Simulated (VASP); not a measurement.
A run of VASP 6.6.1 is set up as follows.

File POSCAR:

```
PtSe2
1.0
    0.0000000000      3.1308957809      3.1308957809
    3.1308957809      0.0000000000      3.1308957809
    3.1308957809      3.1308957809      0.0000000000
Pt Se
1 2
Direct
    0.0000000000      0.0000000000      0.0000000000
    0.2500000000      0.2500000000      0.2500000000
    0.7500000000      0.7500000000      0.7500000000
```

The input INCAR.step1:

```
SYSTEM = PtSe2
ALGO = Normal ; EDIFF = 1E-5
ENCUT = 550 ; GGA = PE
GGA_COMPAT = .FALSE. ; ISMEAR = -1
LASPH = .TRUE. ; LCHARG = .FALSE.
LREAL = .FALSE. ; LWAVE = .TRUE.
NBANDS = 18 ; NELM = 120
PREC = Accurate ; SIGMA = 0.02
```

File INCAR.step2:

```
SYSTEM = PtSe2
ALGO = Normal ; EDIFF = 1E-6
ENCUT = 550 ; GGA_COMPAT = .FALSE.
ISIF = 2 ; ISMEAR = -1
ISTART = 1 ; LASPH = .TRUE.
LCHARG = .FALSE. ; LMIXTAU = .TRUE.
LREAL = .FALSE. ; LWAVE = .FALSE.
METAGGA = R2SCAN ; NBANDS = 18
NELM = 120 ; PREC = Accurate
SIGMA = 0.02
```

File KPOINTS:

```
k-points
0
G
  6 6 6
  0 0 0
```

Potentials or basis: VASP PAW PBE potentials, release 64 (Pt, Se).

Launch:

```sh
$ cat potpaw_PBE.64/Pt/POTCAR potpaw_PBE.64/Se/POTCAR > POTCAR
$ cp INCAR.step1 INCAR
$ mpirun -np 1 vasp_std > vasp.out
$ cp INCAR.step2 INCAR
$ mpirun -np 1 vasp_std > vasp.out
```

(1) Predict the pressure.

(2) What does it give for the band gap on the k mesh?

## Answers

(1) 0.0 GPa.

(2) zero (bands 11 and 12 overlap by 0.41 eV).

Caveat: the structure was generated, so it needn't be the stable form of PtSe2; the PAW data sets were made with another functional, which shifts forces and pressure a little; spin-orbit coupling is left out, which moves the levels of the heavy elements.

The r2SCAN single point behind this (3 atoms in its input) took 1.7 min on one MPI rank of Intel Xeon 8481C. The host was shared with other jobs.
